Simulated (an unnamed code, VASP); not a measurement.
# Two plane-wave programs on MoS2

Contents of INCAR:

```
SYSTEM = MoS2
PREC = Accurate ; ENCUT = 520
EDIFF = 1E-6 ; ISMEAR = -1
SIGMA = 0.02 ; LREAL = .FALSE.
LASPH = .TRUE. ; NELM = 100
ALGO = Normal ; ISIF = 2
LWAVE = .FALSE. ; LCHARG = .TRUE.
GGA = PE ; LELF = .TRUE.
LVHAR = .TRUE. ; NBANDS = 20
```

Contents of KPOINTS:

```
regular mesh
0
G
  10 10 10
  0 0 0
```

The input POSCAR:

```
MoS2
1.0
    1.5875907347      0.9165959380      6.4732862752
   -1.5875907347      0.9165959380      6.4732862752
    0.0000000000     -1.8331918760      6.4732862752
Mo S
1 2
Direct
   -0.0000064939     -0.0000064939     -0.0000064939
    0.4135507562      0.4135507562      0.4135507562
    0.2531224044      0.2531224044      0.2531224044
```

Input for the unnamed code:

```yaml
crystal:
  lattice:
    - [1.5875907347, 0.916595938, 6.4732862752]
    - [-1.5875907347, 0.916595938, 6.4732862752]
    - [0.0, -1.833191876, 6.4732862752]
  atoms:
    - { symbol: Mo, position: [-6.4939e-06, -6.4939e-06, -6.4939e-06] }
    - { symbol: S, position: [0.4135507562, 0.4135507562, 0.4135507562] }
    - { symbol: S, position: [0.2531224044, 0.2531224044, 0.2531224044] }
kpoints:
  mp_grid: { grid: [10, 10, 10] }
  band_path:
    path:
      - [0.0, 0.0, 0.0]
      - [-0.5, -0.5, -0.5]
      - [-0.5, -0.1812659207, -0.8187340793]
      - [-0.1812659207, 0.1812659207, -0.5]
      - [0.0, 0.0, -0.5]
      - [0.0, 0.3406329604, -0.3406329604]
      - [-0.3406329604, 0.0, -0.6593670396]
      - [-0.5, 0.0, -0.5]
      - [0.0, 0.1703164802, -0.1703164802]
      - [-0.1631393286, 0.1631393286, -0.5]
    npoints: 1
hamiltonian:
  xc: pbe
scf:
  occupations: { method: fermi_dirac, width: 0.02 }
  n_extra_bands: 4
output:
  forces: true
  stress: true
  eigenvalues: true
```

Change from the starting cell: uniaxial_z strain +4.5%.

Alike in both runs: task single point; functional PBE; k mesh 10 × 10 × 10; occupations fermi-dirac, width 0.02 eV; no spin polarisation.

|  | VASP | unnamed code |
| --- | --- | --- |
| version | VASP 6.6.1 | unnamed code |
| potentials or method | VASP PAW PBE potentials, release 64 (Mo_sv, S) | plane waves, PAW |
| plane-wave cutoff (eV) | 520 | 420 |
| valence electrons in the cell | 26 | 26 |

|  | VASP | unnamed code | unnamed code less VASP |
| --- | --- | --- | --- |
| gap on the k mesh at the Fermi level (eV) | 1.21 | 1.19 | -0.013 |
| pressure (GPa) | 1.5 | 1.6 | +0.12 |
| traceless stress, the component that is largest in VASP (GPa) | 0.31 | 0.35 | +0.039 |
| rms of the force components (eV/Å) | 0.044 | 0.050 | +0.0063 |

Atom by atom the forces differ by 0.006 eV/Å (rms over components).
